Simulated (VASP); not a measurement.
HfSiO4:

```
CELL_PARAMETERS angstrom
-3.27670 3.27670 2.98225
3.27670 -3.27670 2.98225
3.27670 3.27670 -2.98225
ATOMIC_POSITIONS crystal
Hf 0.00000 0.00000 0.00000
Hf 0.75000 0.25000 0.50000
Si 0.25000 0.75000 0.50000
Si 0.50000 0.50000 0.00000
O 0.13409 0.31920 0.81489
O 0.06920 0.75431 0.68511
O 0.06920 0.38409 0.31489
O 0.50431 0.31920 0.18511
O 0.68080 0.49569 0.81489
O 0.61591 0.93080 0.68511
O 0.24569 0.93080 0.31489
O 0.68080 0.86591 0.18511
```

- Program: VASP 6.6.1
- Task: relaxation of cell and atoms
- Functional: PBE
- Potentials or basis: VASP PAW PBE potentials, release 64 (Hf_pv, Si, O)
- Cutoff: 600 eV
- k mesh: 6 × 6 × 6
- Occupations: gaussian, width 0.01 eV
- Spin: no spin polarisation

At the start: pressure 6.4 GPa; volume 10.67 Å³/atom.

Problem. Where does the relaxation end?

Solution. Over 13 steps the energy falls by 5.7 meV/atom and the volume is 10.96 Å³/atom (+2.7 %); space group I4_1/amd (No. 141, to 0.1 Å) before and after.

Step by step:
| step | energy change (eV) | largest force (eV/Å) | pressure (GPa) | volume (Å³) |
| --- | --- | --- | --- | --- |
| 1 | 0.0000 | 0.2652 | 6.45 | 128.08 |
| 2 | 0.1077 | 0.8278 | -8.54 | 136.20 |
| 3 | -0.0630 | 0.1890 | 0.31 | 131.06 |
| 4 | -0.0630 | 0.1805 | 0.42 | 131.00 |
| 5 | -0.0651 | 0.1594 | -0.27 | 131.72 |
| 6 | -0.0669 | 0.0423 | 0.00 | 131.43 |
| 7 | -0.0676 | 0.0272 | -0.04 | 131.48 |
| 8 | -0.0678 | 0.0152 | -0.10 | 131.56 |
| 9 | -0.0679 | 0.0158 | -0.07 | 131.54 |
| 10 | -0.0679 | 0.0112 | 0.09 | 131.46 |
| 11 | -0.0679 | 0.0090 | 0.08 | 131.47 |
| 12 | -0.0679 | 0.0094 | -0.05 | 131.52 |
| 13 | -0.0680 | 0.0012 | 0.01 | 131.50 |

Final structure:
```
CELL_PARAMETERS angstrom
-3.30929 3.30929 3.00193
3.30929 -3.30929 3.00193
3.30929 3.30929 -3.00193
ATOMIC_POSITIONS crystal
Hf 0.00000 0.00000 0.00000
Hf 0.75000 0.25000 0.50000
Si 0.25000 0.75000 0.50000
Si 0.50000 0.50000 0.00000
O 0.13362 0.31837 0.81525
O 0.06837 0.75311 0.68475
O 0.06837 0.38362 0.31525
O 0.50311 0.31837 0.18475
O 0.68163 0.49689 0.81525
O 0.61638 0.93163 0.68475
O 0.24689 0.93163 0.31525
O 0.68163 0.86638 0.18475
```

Time and hardware: the PBE cell relaxation behind this (12 atoms in its input) took 25 min (wall time) on one MPI rank of Intel Xeon Platinum 8488C (Sapphire Rapids). The command was `mpirun -np 1 vasp_std > vasp.out`. The host was shared with other jobs, which can slow a run.
